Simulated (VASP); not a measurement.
# Hf3Si4O16 (a cell with a defect) in VASP: single point with PBE

Aim: the single point of Hf3Si4O16 (a cell with a defect) with PBE.

Everything below comes from runs of VASP 6.6.1. Logs are shortened: lines on timing, memory, paths and dates and some standing lists are left out, and cuts for length are marked.

### 1 The cell of the first run

The cell holds a defect, 23 atoms: a = 6.647 Å, b = 6.647 Å, c = 6.015 Å, α = 90.00°, β = 90.00°, γ = 90.00°.

### 2 Single point, PBE

INCAR reads:

```
PREC = Accurate ; ENCUT = 520
EDIFF = 1E-6 ; ISMEAR = -1
SIGMA = 0.01 ; LREAL = F
LASPH = T ; NELM = 120
ALGO = Normal ; ISIF = 2
LWAVE = F ; LCHARG = F
GGA = PE ; NELECT = 146.0
NBANDS = 88 ; GGA_COMPAT = F
```

KPOINTS reads:

```
Automatic mesh
0
Gamma
  1 1 1
```

POSCAR reads:

```
Hf3Si4O16
1.0
    6.6465279200      0.0000000000      0.0000000000
    0.0000000000      6.6465279200      0.0000000000
    0.0000000000      0.0000000000      6.0147349600
Hf Si O
3 4 16
Direct
   -0.0147419828     -0.0071328971      0.0098616149
    0.1506998860      0.4392273733      0.3585351664
    0.4931316079     -0.0067099696      0.7484334771
    0.0136368945      0.4976314009      0.7832797341
    0.4743323188      0.0298638631      0.2523600807
   -0.0023466388     -0.0225234892      0.5009677101
    0.5199075429      0.5012660806     -0.0150626753
    0.0207139730      0.7953161506      0.3255443528
    0.5116185535      0.2890480598      0.8406019606
    0.2357486524      0.5165865609      0.6573147489
    0.6890749659      0.0221395294      0.1199934835
    0.3056981065     -0.0110104104      0.0594305489
    0.8859416632      0.4637594301      0.5599486964
    0.0169007038      0.1630681482      0.3227428994
    0.5406758300      0.7149057459      0.8473582018
    0.2933453411      0.5350267151      0.0978826173
    0.7964171766      0.0092695014      0.6470753950
   -0.0336854073      0.7126478753      0.8939225146
    0.4027247056      0.2291218841      0.3878360419
    0.0047715138      0.2947785706      0.9318325807
    0.4735928349      0.8566031872      0.4370017993
    0.1722737065     -0.0040636254      0.6864217671
    0.6865498881      0.4856255836      0.1661591087
```

Potentials or basis: VASP PAW PBE potentials, release 64 (Hf_pv, Si, O).

Started as:

```bash
$ cat potpaw_PBE.64/Hf_pv/POTCAR potpaw_PBE.64/Si/POTCAR potpaw_PBE.64/O/POTCAR > POTCAR
$ mpirun -np 1 vasp_gam > vasp.out
```

OUTCAR:

```text
PREC = Accurate
   ENCUT = 520
   EDIFF = 1E-6
   ISMEAR = -1
   LREAL = F
   LASPH = T
   NELM = 120
   ISIF = 2
   GGA = PE
   NELECT = 146.0

 ion  position               nearest neighbor table
   1  0.985  0.993  0.010-  18 1.99  20 2.06  11 2.09  12 2.15  14 2.21  22 2.31   8 2.32  17 2.52
                             6 2.96   6 3.06   3 3.63   3 3.72   2 3.80
   2  0.151  0.439  0.359-  16 1.94  10 1.95  14 2.05  13 2.14  19 2.19   8 2.53   4 2.74  20 2.91
                             6 3.34   7 3.35   1 3.80
   3  0.493  0.993  0.748-  15 1.97   9 2.05  21 2.09  17 2.11  22 2.17  12 2.25  11 2.59  19 2.74
                             5 3.00   5 3.04   1 3.63   1 3.72
   4  0.014  0.498  0.783-  13 1.60  18 1.61  20 1.62  10 1.66   2 2.74
   5  0.474  0.030  0.252-  21 1.60  19 1.63  11 1.64  12 1.64   3 3.00   3 3.04
   6  0.998  0.977  0.501-   8 1.61  17 1.61  22 1.61  14 1.64   1 2.96   1 3.06   2 3.34
   7  0.520  0.501  0.985-  23 1.56  15 1.65   9 1.66  16 1.67   2 3.35
   8  0.021  0.795  0.326-   6 1.61   1 2.32   2 2.53
   9  0.512  0.289  0.841-   7 1.66   3 2.05
  10  0.236  0.517  0.657-   4 1.66   2 1.95
  11  0.689  0.022  0.120-   5 1.64   1 2.09   3 2.59
  12  0.306  0.989  0.059-   5 1.64   1 2.15   3 2.25
  13  0.886  0.464  0.560-   4 1.60   2 2.14
  14  0.017  0.163  0.323-   6 1.64   2 2.05   1 2.21
  15  0.541  0.715  0.847-   7 1.65   3 1.97
  16  0.293  0.535  0.098-   7 1.67   2 1.94
  17  0.796  0.009  0.647-   6 1.61   3 2.11   1 2.52
  18  0.966  0.713  0.894-   4 1.61   1 1.99
  19  0.403  0.229  0.388-   5 1.63   2 2.19   3 2.74
  20  0.005  0.295  0.932-   4 1.62   1 2.06   2 2.91
  21  0.474  0.857  0.437-   5 1.60   3 2.09
  22  0.172  0.996  0.686-   6 1.61   3 2.17   1 2.31
  23  0.687  0.486  0.166-   7 1.56

  LATTYP: Found a simple tetragonal cell.
 ALAT       =     6.6465279200
 C/A-ratio  =     0.9049439094

  Lattice vectors:

 A1 = (   6.6465279200,   0.0000000000,   0.0000000000)
 A2 = (   0.0000000000,   6.6465279200,   0.0000000000)
 A3 = (   0.0000000000,   0.0000000000,   6.0147349600)

Analysis of symmetry for initial positions (statically):
=====================================================================
 Subroutine PRICEL returns:
 Original cell was already a primitive cell.

 Routine SETGRP: Setting up the symmetry group for a
 simple tetragonal supercell.

 Subroutine GETGRP returns: Found  1 space group operations
 (whereof  1 operations were pure point group operations)
 out of a pool of 16 trial point group operations.

The static configuration has the point symmetry C_1 .

Analysis of symmetry for dynamics (positions and initial velocities):
[... 138 lines left out ...]
   TEBEG  =    0.0;   TEEND  =   0.0 temperature during run
   PSTRESS=    0.0 pullay stress
   NELECT =     146.0000    total number of electrons
   NUPDOWN=      -1.0000    fix difference up-down
   EMIN   =  10.00;   EMAX   =-10.00  energy-range for DOS
   EFERMI =   0.00;   METHOD = LEGACY
   ISMEAR =    -1;   SIGMA  =   0.01  broadening in eV -4-tet -1-fermi 0-gaus
   EFERMI_NEDOS =   21; number of points for ismear=-14 and -15
   IALGO  =     38    algorithm
   IMIX   =      4    mixing-type and parameters
     AMIX     =   0.40;   BMIX     =  1.00
     AMIX_MAG =   1.60;   BMIX_MAG =  1.00
  volume/ion in A,a.u.               =      11.55        77.96
  Fermi-wavevector in a.u.,A,eV,Ry     =   1.340881  2.533899 24.462774  1.797963
  Thomas-Fermi vector in A             =   2.469159
   LORBIT       =      0    0 simple, 1 ext, 2 COOP (PROOUT), +10 PAW based schemes
   GGA     = PE    functional components
   LHFCALC =     F    Hartree Fock is set to
   AEXX    =    0.0000 exact exchange contribution
   IVDW    =     0    specifies the selected vdW correction
   LEPSILON=     F    determine dielectric tensor
   LRPA    =     F    only Hartree local field effects (RPA)
 non-spin polarized calculation
  energy-cutoff  :      520.00
  volume of cell :      265.71
 maximum number of plane-waves:      3592
 NGX is ok and might be reduce to    50
   NGX = 25   NGY = 25   NGZ = 23

 number of electron     146.0000026 magnetization

 Free energy of the ion-electron system (eV)
  ---------------------------------------------------
  ext. energy  EPLUGINS =         0.00000000
  ---------------------------------------------------
  free energy    TOTEN  =      -175.82995702 eV

  energy without entropy =     -175.82995702  energy(sigma->0) =     -175.82995702

 E-fermi :   4.1096     XC(G=0): -10.6314

 val. band max:        3.8541176310   @ k =   0.0000   0.0000   0.0000
 cond. band min:       7.3492808025   @ k =   0.0000   0.0000   0.0000
 fundamental gap:      3.4951631715
 Fermi energy:         4.1095522361

 k-point     1 :       0.0000    0.0000    0.0000
  band No.  band energies     occupation
      1     -27.8221      2.00000
      2     -27.7849      2.00000
      3     -27.6962      2.00000
      4     -27.4860      2.00000
      5     -27.4049      2.00000
      6     -27.4025      2.00000
[... 77 lines left out ...]
     84       9.3059      0.00000
     85       9.6205      0.00000
 [bands above 85 left out]

------------------------ aborting loop because EDIFF is reached ----------------------------------------

  FORCE on cell =-STRESS in cart. coord.  units (eV):
  Direction    XX          YY          ZZ          XY          YZ          ZX
  --------------------------------------------------------------------------------------
  -------------------------------------------------------------------------------------
  Total       41.3713542     33.8977795     52.4984658      5.5978998     -3.1746859      4.2283523
  in kB      249.4618608    204.3975431    316.5563523     33.7543341    -19.1427875     25.4962073
  external PRESSURE =     256.8052521 kB  Pullay stress =       0.0000000 kB

 VOLUME and BASIS-vectors are now :
 -----------------------------------------------------------------------------
  energy-cutoff  :      520.00
  volume of cell :      265.71
      direct lattice vectors                 reciprocal lattice vectors
     6.646527920  0.000000000  0.000000000     0.150454495  0.000000000  0.000000000
     0.000000000  6.646527920  0.000000000     0.000000000  0.150454495  0.000000000
     0.000000000  0.000000000  6.014734960     0.000000000  0.000000000  0.166258365

 POSITION                                       TOTAL-FORCE (eV/Angst)
 -----------------------------------------------------------------------------------
      6.54854      6.59912      0.05931        -0.004471     -0.009980     -0.000366
      1.00163      2.91934      2.15649        -0.427050     -0.009327     -0.029811
      3.27761      6.60193      4.50163        -0.016245     -0.052601      0.051599
      0.09064      3.30752      4.71122         0.090272     -0.019354      0.055079
      3.15266      0.19849      1.51788        -0.008624      0.170432     -0.012298
      6.63093      6.49682      3.01319        -0.073186     -0.064569      0.011652
[... 15 lines left out ...]
      1.14502      6.61952      4.12864         0.096403     -0.042794      0.119607
      4.56317      3.22772      0.99940         0.480485      0.054867      0.000253
 -----------------------------------------------------------------------------------
    total drift:                                0.000250     -0.000943      0.000092

  FREE ENERGIE OF THE ION-ELECTRON SYSTEM (eV)
  ---------------------------------------------------
  free  energy   TOTEN  =      -175.8299570151 eV

  energy  without entropy=     -175.8299570151  energy(sigma->0) =     -175.82995702
```

OSZICAR:

```text
N       E                     dE             d eps       ncg     rms          rms(c)
DAV:   1     0.139465428640E+04    0.13947E+04   -0.94799E+04   176   0.170E+03
DAV:   2    -0.108806667494E+03   -0.15035E+04   -0.14627E+04   224   0.434E+02
DAV:   3    -0.211327129823E+03   -0.10252E+03   -0.10192E+03   200   0.112E+02
DAV:   4    -0.213317022015E+03   -0.19899E+01   -0.19841E+01   200   0.173E+01
DAV:   5    -0.213364128692E+03   -0.47107E-01   -0.47064E-01   208   0.245E+00    0.101E+02
DAV:   6    -0.175868563362E+03    0.37496E+02   -0.17549E+02   200   0.440E+01    0.796E+01
DAV:   7    -0.175862356394E+03    0.62070E-02   -0.81254E+00   216   0.107E+01    0.521E+01
DAV:   8    -0.175934060806E+03   -0.71704E-01   -0.15137E+00   192   0.501E+00    0.134E+01
DAV:   9    -0.175827424057E+03    0.10664E+00   -0.60932E-01   192   0.283E+00    0.304E+00
DAV:  10    -0.175829478240E+03   -0.20542E-02   -0.39854E-02   208   0.771E-01    0.828E-01
DAV:  11    -0.175829365976E+03    0.11226E-03   -0.53203E-03   192   0.342E-01    0.472E-01
DAV:  12    -0.175829885996E+03   -0.52002E-03   -0.11361E-03   216   0.132E-01    0.783E-02
DAV:  13    -0.175829929314E+03   -0.43318E-04   -0.23081E-04   208   0.751E-02    0.365E-02
DAV:  14    -0.175829953393E+03   -0.24079E-04   -0.47033E-05   200   0.332E-02    0.186E-02
DAV:  15    -0.175829955553E+03   -0.21598E-05   -0.12097E-05   200   0.139E-02    0.128E-02
DAV:  16    -0.175829956725E+03   -0.11717E-05   -0.25373E-06   144   0.784E-03    0.246E-03
DAV:  17    -0.175829957015E+03   -0.29010E-06   -0.60100E-07   112   0.316E-03
   1 F= -.17582996E+03 E0= -.17582996E+03  d E =-.428163E-11
```

stdout:

```text
POSCAR found type information on POSCAR HfSiO
 POSCAR found :  3 types and      23 ions
 scaLAPACK will be used
 -----------------------------------------------------------------------------
|                                                                             |
|                                                                             |
|     You have a (more or less) 'large supercell' and for larger cells it     |
|     might be more efficient to use real-space projection operators.         |
|     Therefore, try LREAL= Auto in the INCAR file.                           |
|     Mind: For very accurate calculation, you might also keep the            |
|     reciprocal projection scheme (i.e. LREAL=.FALSE.).                      |
|                                                                             |
 -----------------------------------------------------------------------------

 LDA part: xc-table for (Slater+PW92), standard interpolation
 POSCAR, INCAR and KPOINTS ok, starting setup
 FFT: planning ... GRIDC
 FFT: planning ... GRID_SOFT
 FFT: planning ... GRID
 WAVECAR not read
 entering main loop
 the old and the new charge density differ
 old charge density:   142.00000 new  146.00000
    0.101E+02
```

Run time: 66 s. Hardware: 1 thread of Intel Xeon (Emerald Rapids), shared host; peak memory 0.32 GiB.

What came out:

```yaml
Free_energy: -175.8300 eV
Largest_force: 0.484 eV/Å
```

Forces on the atoms (eV/Å):
```
Hf  -0.004 -0.010  0.000
Hf  -0.427 -0.009 -0.030
Hf  -0.016 -0.053  0.052
Si   0.090 -0.019  0.055
Si  -0.009  0.170 -0.012
Si  -0.073 -0.065  0.012
Si   0.140  0.023 -0.005
O    0.017 -0.194 -0.052
O    0.014 -0.157 -0.054
O   -0.028 -0.067 -0.225
O    0.095  0.030 -0.103
O   -0.135 -0.019 -0.146
O    0.007 -0.115 -0.059
O   -0.112 -0.030 -0.111
O   -0.016  0.187 -0.125
O    0.136 -0.075  0.173
O   -0.149 -0.056  0.153
O    0.045  0.144  0.123
O   -0.275  0.302 -0.089
O    0.113 -0.154  0.158
O    0.010  0.155  0.166
O    0.096 -0.043  0.120
O    0.480  0.055  0.000
```

Levels at points of the mesh, in eV from the Fermi level:
| k point | band 71 | band 72 | band 73 | band 74 | band 75 | band 76 |
| --- | --- | --- | --- | --- | --- | --- |
| (0.00, 0.00, 0.00) | -1.40 | -0.44 | -0.26 | 3.24 | 3.33 | 3.62 |

Caveat: the k points lie up to 1.04 Å⁻¹ apart, too coarse for converged energies, forces and pressures; the cell carries a net charge on a neutralising background, which shifts energy and pressure; the cell is charged against a uniform background, so pressure and absolute levels hang on convention; spin-orbit coupling is left out, which moves the levels of the heavy elements.
